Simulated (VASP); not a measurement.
## NiO2: single point with PBEsol

The system is NiO2.

```xyz
12
Lattice="-5.5691 0.0000 0.0000 -2.7845 4.8229 0.0000 -2.7845 0.0000 -4.8789" Properties=species:S:1:pos:R:3 pbc="T T T"
Ni   -5.5691    0.0000   -2.3895
Ni   -6.9613    2.4115   -2.4395
Ni   -2.7845    0.0000   -2.4395
Ni   -4.1768    2.4115   -2.4395
O    -4.1768    0.8038   -1.5066
O    -5.5691    3.2153   -1.5066
O    -1.3923    0.8038   -1.5066
O    -2.7845    3.2153   -1.5066
O    -5.5691    1.6076   -3.3723
O    -6.9613    4.0191   -3.3723
O    -8.3536    1.6076   -3.3723
O    -9.7458    4.0191   -3.3723
```

This cell differs from its parent crystal: atom 1 (Ni) moved +0.050 Å along Cartesian [0 0 1].

```json
{"Program": "VASP 6.6.1", "Task": "single point", "Functional": "PBEsol", "Potentials or basis": "VASP PAW PBE potentials, release 64 (Ni, O)", "Cutoff": "600 eV", "k mesh": "6 × 6 × 6", "Occupations": "gaussian, width 0.05 eV", "Spin": "no spin polarisation"}
```

```yaml
Pressure: 0.6 GPa
Largest_force: 1.482 eV/Å
Band_gap_on_the_k_mesh: 1.00 eV
```

Forces in eV/Å, atoms in the order of the input:
```
Ni   0.000  0.002 -1.482
Ni   0.021  0.010 -0.046
Ni   0.000 -0.022 -0.041
Ni  -0.021  0.010 -0.046
O    0.203  0.118  0.345
O    0.000 -0.001  0.052
O   -0.203  0.118  0.345
O    0.000 -0.236  0.347
O    0.000 -0.195  0.200
O   -0.168  0.098  0.198
O    0.000 -0.001 -0.070
O    0.168  0.098  0.198
```

Stress tensor (GPa, compression positive):
```
0.74 0.00 0.00
0.00 0.74 0.00
0.00 0.00 0.24
```

Levels at points of the mesh, in eV from the valence-band top:
```
           k point  band 42  band 43  band 44  band 45  band 46  band 47
(0.00, 0.00, 0.00)    -1.01    -0.94    -0.32     1.62     1.62     1.62
(0.50, 0.00, 0.00)    -0.44    -0.44    -0.39     1.27     1.30     1.45
(0.50, 0.50, 0.00)    -0.44    -0.23    -0.22     1.00     1.04     1.45
(0.00, 0.50, 0.00)    -0.50    -0.41    -0.39     1.20     1.24     1.56
(0.00, 0.00, 0.50)    -1.02    -1.01    -0.09     1.62     1.62     1.62
(0.00, 0.50, 0.50)    -0.37    -0.31    -0.29     1.09     1.12     1.40
```

It took 13 min on 1 thread of Intel Xeon 8259CL (shared host), peak memory 0.61 GiB.

Caveat: the cell differs from its parent crystal (atom 1 (Ni) moved +0.050 Å along Cartesian [0 0 1]); the PAW data sets were made with another functional, which shifts forces and pressure a little; the run has no spin polarisation. A k mesh can miss the band edges.
